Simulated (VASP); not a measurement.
# SnSe (Fm-3m) in VASP: single point with LDA

Aim: the single point of SnSe with LDA.

Everything below comes from runs of VASP 6.6.1. Logs are shortened: lines on timing, memory, paths and dates and some standing lists are left out, and cuts for length are marked.

## 1. The cell of the first run

Symmetry: Fm-3m, No. 225, cubic system. The conventional cell has a = 5.881 Å, b = 5.881 Å, c = 5.881 Å, α = 90.00°, β = 90.00°, γ = 90.00°. Within 3.9 Å of Sn (site symmetry m-3m) lie 6 Se at 2.94 Å. Se (site symmetry m-3m) has 6 Sn at 2.94 Å within 3.9 Å.

## 2. Single point, LDA

INCAR

```
  PREC = Accurate
  ENCUT = 500
  EDIFF = 1E-6
  ISMEAR = 0
  SIGMA = 0.01
  LREAL = F
  LASPH = T
  NELM = 120
  ALGO = Normal
  ISIF = 2
  LWAVE = F
  LCHARG = F
  NBANDS = 17
  GGA_COMPAT = F
```

KPOINTS

```
Automatic mesh
0
Gamma
  6 6 6
```

POSCAR

```
SnSe
1.0
    0.0000000000      2.9406840509      2.9406840509
    2.9406840509      0.0000000000      2.9406840509
    2.9406840509      2.9406840509      0.0000000000
Sn Se
1 1
Direct
    0.0000000000      0.0000000000      0.0000000000
    0.5000000000      0.5000000000      0.5000000000
```

Potentials or basis: VASP PAW LDA potentials, release 64 (Sn_d, Se).

Launch:

```bash
> cat potpaw_LDA.64/Sn_d/POTCAR potpaw_LDA.64/Se/POTCAR > POTCAR
> mpirun -np 1 vasp_std > vasp.out
```

OUTCAR:

```text
PREC = Accurate
   ENCUT = 500
   EDIFF = 1E-6
   ISMEAR = 0
   LREAL = F
   LASPH = T
   NELM = 120
   ISIF = 2

 ion  position               nearest neighbor table
   1  0.000  0.000  0.000-   2 2.94   2 2.94   2 2.94   2 2.94   2 2.94   2 2.94
   2  0.500  0.500  0.500-   1 2.94   1 2.94   1 2.94   1 2.94   1 2.94   1 2.94

  LATTYP: Found a face centered cubic cell.
 ALAT       =     5.8813681018

  Lattice vectors:

 A1 = (   0.0000000000,   2.9406840509,   2.9406840509)
 A2 = (   2.9406840509,   0.0000000000,   2.9406840509)
 A3 = (   2.9406840509,   2.9406840509,   0.0000000000)

Analysis of symmetry for initial positions (statically):
=====================================================================
 Subroutine PRICEL returns:
 Original cell was already a primitive cell.

 Routine SETGRP: Setting up the symmetry group for a
 face centered cubic supercell.

 Subroutine GETGRP returns: Found 48 space group operations
 (whereof 48 operations were pure point group operations)
 out of a pool of 48 trial point group operations.

The static configuration has the point symmetry O_h .

Analysis of symmetry for dynamics (positions and initial velocities):
=====================================================================
 Subroutine PRICEL returns:
 Original cell was already a primitive cell.

 Routine SETGRP: Setting up the symmetry group for a
 face centered cubic supercell.

 Subroutine GETGRP returns: Found 48 space group operations
 (whereof 48 operations were pure point group operations)
 out of a pool of 48 trial point group operations.

The dynamic configuration has the point symmetry O_h .

 Subroutine INISYM returns: Found 48 space group operations
 (whereof 48 operations are pure point group operations),
 and found     1 'primitive' translations

----------------------------------------------------------------------------------------

                                     Primitive cell

  volume of cell :      50.8599

  direct lattice vectors                    reciprocal lattice vectors
     0.000000000  2.940684051  2.940684051    -0.170028467  0.170028467  0.170028467
     2.940684051  0.000000000  2.940684051     0.170028467 -0.170028467  0.170028467
     2.940684051  2.940684051  0.000000000     0.170028467  0.170028467 -0.170028467

  length of vectors
     4.158755267  4.158755267  4.158755267     0.294497943  0.294497943  0.294497943

  position of ions in fractional coordinates (direct lattice)
     0.000000000  0.000000000  0.000000000
     0.500000000  0.500000000  0.500000000

  ion indices of the primitive-cell ions
   primitive index   ion index
                 1           1
                 2           2

----------------------------------------------------------------------------------------

 KPOINTS: Automatic mesh

Automatic generation of k-mesh.
 Grid dimensions read from file:
 generate k-points for:    6    6    6

 Generating k-lattice:

  Cartesian coordinates                     Fractional coordinates (reciprocal lattice)
    -0.028338078  0.028338078  0.028338078     0.166666667  0.000000000  0.000000000
     0.028338078 -0.028338078  0.028338078     0.000000000  0.166666667  0.000000000
     0.028338078  0.028338078 -0.028338078     0.000000000  0.000000000  0.166666667

  Length of vectors
     0.049082990  0.049082990  0.049082990

  Shift w.r.t. Gamma in fractional coordinates (k-lattice)
     0.000000000  0.000000000  0.000000000

 Subroutine IBZKPT returns following result:
 ===========================================

 Found     16 irreducible k-points:

 Following reciprocal coordinates:
            Coordinates               Weight
  0.000000  0.000000  0.000000      1.000000
  0.166667  0.000000  0.000000      8.000000
  0.333333  0.000000  0.000000      8.000000
  0.500000  0.000000  0.000000      4.000000
  0.166667  0.166667  0.000000      6.000000
  0.333333  0.166667  0.000000     24.000000
[... 8 lines left out ...]
 -0.333333  0.333333  0.166667     24.000000
 -0.333333  0.500000  0.166667     12.000000
   k-points           NKPTS =     16   k-points in BZ     NKDIM =     16   number of bands    NBANDS=     17
   number of dos      NEDOS =    301   number of ions     NIONS =      2
   total plane-waves  NPLWV =  27000
   dimension x,y,z NGX =    30 NGY =   30 NGZ =   30
   dimension x,y,z NGXF=    60 NGYF=   60 NGZF=   60
   ions per type =               1   1
   NGX,Y,Z   is equivalent  to a cutoff of  11.99, 11.99, 11.99 a.u.
   NGXF,Y,Z  is equivalent  to a cutoff of  23.98, 23.98, 23.98 a.u.
 SYSTEM =  unknown system
   PREC   = accura    normal or accurate (medium, high low for compatibility)
   ISTART =      0    job   : 0-new  1-cont  2-samecut
   ICHARG =      2    charge: 1-file 2-atom 10-const
   ISPIN  =      1    spin polarized calculation?
   LNONCOLLINEAR =      F non collinear calculations
   LSORBIT =      F    spin-orbit coupling
   LASPH  =      T    aspherical Exc in radial PAW
   ENCUT  =  500.0 eV  36.75 Ry    6.06 a.u.   7.58  7.58  7.58*2*pi/ulx,y,z
   NELM   =    120;   NELMIN=  2; NELMDL= -5     # of ELM steps
   EDIFF  = 0.1E-05   stopping-criterion for ELM
   LREAL  =      F    real-space projection
   EDIFFG = 0.1E-04   stopping-criterion for IOM
   NSW    =      0    number of steps for IOM
   IBRION =     -1    ionic relax: 0-MD 1-quasi-New 2-CG
   NFREE  =      0    steps in history (QN), initial steepest desc. (CG)
   ISIF   =      2    stress and relaxation
   ISYM   =      2    0-nonsym 1-usesym 2-fastsym
   POTIM  = 0.5000    time-step for ionic-motion
   TEBEG  =    0.0;   TEEND  =   0.0 temperature during run
   PSTRESS=    0.0 pullay stress
   NELECT =      20.0000    total number of electrons
   NUPDOWN=      -1.0000    fix difference up-down
   EMIN   =  10.00;   EMAX   =-10.00  energy-range for DOS
   EFERMI =   0.00;   METHOD = LEGACY
   ISMEAR =     0;   SIGMA  =   0.01  broadening in eV -4-tet -1-fermi 0-gaus
   EFERMI_NEDOS =   21; number of points for ismear=-14 and -15
   IALGO  =     38    algorithm
   IMIX   =      4    mixing-type and parameters
     AMIX     =   0.40;   BMIX     =  1.00
     AMIX_MAG =   1.60;   BMIX_MAG =  1.00
  volume/ion in A,a.u.               =      25.43       171.61
  Fermi-wavevector in a.u.,A,eV,Ry     =   1.199388  2.266515 19.572419  1.438532
  Thomas-Fermi vector in A             =   2.335252
   LORBIT       =      0    0 simple, 1 ext, 2 COOP (PROOUT), +10 PAW based schemes
   GGA     = CA    functional components
   LHFCALC =     F    Hartree Fock is set to
   AEXX    =    0.0000 exact exchange contribution
   IVDW    =     0    specifies the selected vdW correction
   LEPSILON=     F    determine dielectric tensor
   LRPA    =     F    only Hartree local field effects (RPA)
 non-spin polarized calculation
 Gauss-broadening in eV      SIGMA  =   0.01
  energy-cutoff  :      500.00
  volume of cell :       50.86
 maximum number of plane-waves:      1308
   NGX = 15   NGY = 15   NGZ = 15

 number of electron      20.0000013 magnetization

 Free energy of the ion-electron system (eV)
  ---------------------------------------------------
  ext. energy  EPLUGINS =         0.00000000
  ---------------------------------------------------
  free energy    TOTEN  =        -9.53543732 eV

  energy without entropy =       -9.53543732  energy(sigma->0) =       -9.53543732

 E-fermi :   6.1405     XC(G=0): -10.1992

 val. band max:        6.0875414142   @ k =   0.5000   0.0000   0.0000
 cond. band min:       7.0257928873   @ k =   0.5000   0.0000   0.0000
 fundamental gap:      0.9382514731
 Fermi energy:         6.1405017843

 k-point     1 :       0.0000    0.0000    0.0000
  band No.  band energies     occupation
      1     -15.2711      2.00000
      2     -15.2711      2.00000
      3     -15.2653      2.00000
      4     -15.2653      2.00000
      5     -15.2653      2.00000
      6      -8.1410      2.00000
[... 9 lines left out ...]
     16      12.0183      0.00000
     17      14.2594      0.00000

 k-point     2 :       0.1667    0.0000    0.0000
  band No.  band energies     occupation
      1     -15.2734      2.00000
      2     -15.2734      2.00000
      3     -15.2646      2.00000
      4     -15.2615      2.00000
      5     -15.2615      2.00000
      6      -7.9232      2.00000
[... 9 lines left out ...]
     16      12.6872      0.00000
     17      16.3152      0.00000

 k-point     3 :       0.3333    0.0000    0.0000
  band No.  band energies     occupation
      1     -15.2789      2.00000
      2     -15.2789      2.00000
      3     -15.2631      2.00000
      4     -15.2528      2.00000
      5     -15.2528      2.00000
      6      -7.3913      2.00000
[... 9 lines left out ...]
     16      14.3985      0.00000
     17      18.4677      0.00000

 k-point     4 :       0.5000    0.0000    0.0000
  band No.  band energies     occupation
      1     -15.2818      2.00000
      2     -15.2818      2.00000
      3     -15.2625      2.00000
      4     -15.2484      2.00000
      5     -15.2484      2.00000
      6      -7.0448      2.00000
[... 9 lines left out ...]
     16      16.5446      0.00000
     17      16.5842      0.00000

 k-point     5 :       0.1667    0.1667    0.0000
  band No.  band energies     occupation
      1     -15.2789      2.00000
      2     -15.2685      2.00000
      3     -15.2677      2.00000
      4     -15.2595      2.00000
      5     -15.2595      2.00000
      6      -7.8494      2.00000
[... 9 lines left out ...]
     16      13.8486      0.00000
     17      14.8919      0.00000

 k-point     6 :       0.3333    0.1667    0.0000
  band No.  band energies     occupation
      1     -15.2864      2.00000
      2     -15.2707      2.00000
      3     -15.2668      2.00000
      4     -15.2541      2.00000
      5     -15.2514      2.00000
      6      -7.4156      2.00000
[... 9 lines left out ...]
     16      15.3689      0.00000
     17      17.1263      0.00000

 k-point     7 :       0.5000    0.1667    0.0000
  band No.  band energies     occupation
      1     -15.2887      2.00000
      2     -15.2760      2.00000
      3     -15.2616      2.00000
      4     -15.2516      2.00000
      5     -15.2471      2.00000
      6      -6.9690      2.00000
[... 9 lines left out ...]
     16      16.7316      0.00000
     17      17.1762      0.00000

 k-point     8 :      -0.3333    0.1667    0.0000
  band No.  band energies     occupation
      1     -15.2837      2.00000
      2     -15.2786      2.00000
      3     -15.2602      2.00000
      4     -15.2516      2.00000
      5     -15.2515      2.00000
      6      -7.0863      2.00000
[... 9 lines left out ...]
     16      15.8108      0.00000
     17      17.5237      0.00000

 k-point     9 :      -0.1667    0.1667    0.0000
  band No.  band energies     occupation
      1     -15.2771      2.00000
      2     -15.2760      2.00000
      3     -15.2635      2.00000
      4     -15.2589      2.00000
      5     -15.2546      2.00000
      6      -7.5945      2.00000
[... 9 lines left out ...]
     16      14.9432      0.00000
     17      15.7262      0.00000

 k-point    10 :       0.3333    0.3333    0.0000
  band No.  band energies     occupation
      1     -15.3003      2.00000
      2     -15.2723      2.00000
      3     -15.2633      2.00000
      4     -15.2473      2.00000
      5     -15.2473      2.00000
      6      -7.1395      2.00000
[... 9 lines left out ...]
     16      17.2321      0.00000
     17      17.3705      0.00000

 k-point    11 :       0.5000    0.3333    0.0000
  band No.  band energies     occupation
      1     -15.3049      2.00000
      2     -15.2699      2.00000
      3     -15.2653      2.00000
      4     -15.2455      2.00000
      5     -15.2436      2.00000
      6      -6.7954      2.00000
[... 9 lines left out ...]
     16      17.5106      0.00000
     17      17.9452      0.00000

 k-point    12 :      -0.3333    0.3333    0.0000
  band No.  band energies     occupation
      1     -15.2962      2.00000
      2     -15.2719      2.00000
      3     -15.2606      2.00000
      4     -15.2514      2.00000
      5     -15.2468      2.00000
      6      -6.7660      2.00000
[... 9 lines left out ...]
     16      15.4475      0.00000
     17      18.1337      0.00000

 k-point    13 :       0.5000    0.5000    0.0000
  band No.  band energies     occupation
      1     -15.3138      2.00000
      2     -15.2747      2.00000
      3     -15.2607      2.00000
      4     -15.2411      2.00000
      5     -15.2411      2.00000
      6      -6.6954      2.00000
[... 9 lines left out ...]
     16      18.4550      0.00000
     17      19.0889      0.00000

 k-point    14 :       0.5000    0.3333    0.1667
  band No.  band energies     occupation
      1     -15.2935      2.00000
      2     -15.2711      2.00000
      3     -15.2651      2.00000
      4     -15.2504      2.00000
      5     -15.2476      2.00000
      6      -7.0063      2.00000
[... 9 lines left out ...]
     16      16.3389      0.00000
     17      16.9959      0.00000

 k-point    15 :      -0.3333    0.3333    0.1667
  band No.  band energies     occupation
      1     -15.2956      2.00000
      2     -15.2728      2.00000
      3     -15.2582      2.00000
      4     -15.2561      2.00000
      5     -15.2442      2.00000
      6      -6.7658      2.00000
[... 9 lines left out ...]
     16      17.8388      0.00000
     17      17.9065      0.00000

 k-point    16 :      -0.3333    0.5000    0.1667
  band No.  band energies     occupation
      1     -15.3045      2.00000
      2     -15.2671      2.00000
      3     -15.2665      2.00000
      4     -15.2497      2.00000
      5     -15.2410      2.00000
      6      -6.6713      2.00000
[... 9 lines left out ...]
     16      17.8005      0.00000
     17      19.1833      0.00000

------------------------ aborting loop because EDIFF is reached ----------------------------------------

  FORCE on cell =-STRESS in cart. coord.  units (eV):
  Direction    XX          YY          ZZ          XY          YZ          ZX
  --------------------------------------------------------------------------------------
  -------------------------------------------------------------------------------------
  Total        0.0377429      0.0377429      0.0377429      0.0000000      0.0000000     -0.0000000
  in kB        1.1889692      1.1889692      1.1889692      0.0000000      0.0000000     -0.0000000
  external PRESSURE =       1.1889692 kB  Pullay stress =       0.0000000 kB

 VOLUME and BASIS-vectors are now :
 -----------------------------------------------------------------------------
  energy-cutoff  :      500.00
  volume of cell :       50.86
      direct lattice vectors                 reciprocal lattice vectors
     0.000000000  2.940684051  2.940684051    -0.170028467  0.170028467  0.170028467
     2.940684051  0.000000000  2.940684051     0.170028467 -0.170028467  0.170028467
     2.940684051  2.940684051  0.000000000     0.170028467  0.170028467 -0.170028467

 POSITION                                       TOTAL-FORCE (eV/Angst)
 -----------------------------------------------------------------------------------
      0.00000      0.00000      0.00000         0.000000      0.000000     -0.000000
      2.94068      2.94068      2.94068         0.000000     -0.000000      0.000000
 -----------------------------------------------------------------------------------
    total drift:                               -0.000000      0.000000      0.000000

  FREE ENERGIE OF THE ION-ELECTRON SYSTEM (eV)
  ---------------------------------------------------
  free  energy   TOTEN  =        -9.5354373238 eV

  energy  without entropy=       -9.5354373238  energy(sigma->0) =       -9.53543732
```

Run time: 7.9 s. Hardware: 1 thread of Intel Xeon 8481C, shared host; peak memory 0.15 GiB.

What came out:

* Free energy: -9.5354 eV
* Pressure: 0.1 GPa
* Band gap on the k mesh: 0.94 eV

Levels at points of the mesh, in eV from the valence-band top:
| k point | band 8 | band 9 | band 10 | band 11 | band 12 | band 13 |
| --- | --- | --- | --- | --- | --- | --- |
| (0.00, 0.00, 0.00) | -2.23 | -2.23 | -2.23 | 4.63 | 4.63 | 4.63 |
| (0.50, 0.00, 0.00) | -1.96 | -1.96 | 0.00 | 0.94 | 1.29 | 1.29 |
| (0.50, 0.50, 0.00) | -5.83 | -3.82 | -3.82 | 2.90 | 5.79 | 5.79 |

Caveat: spin-orbit coupling is left out, which moves the levels of the heavy elements.
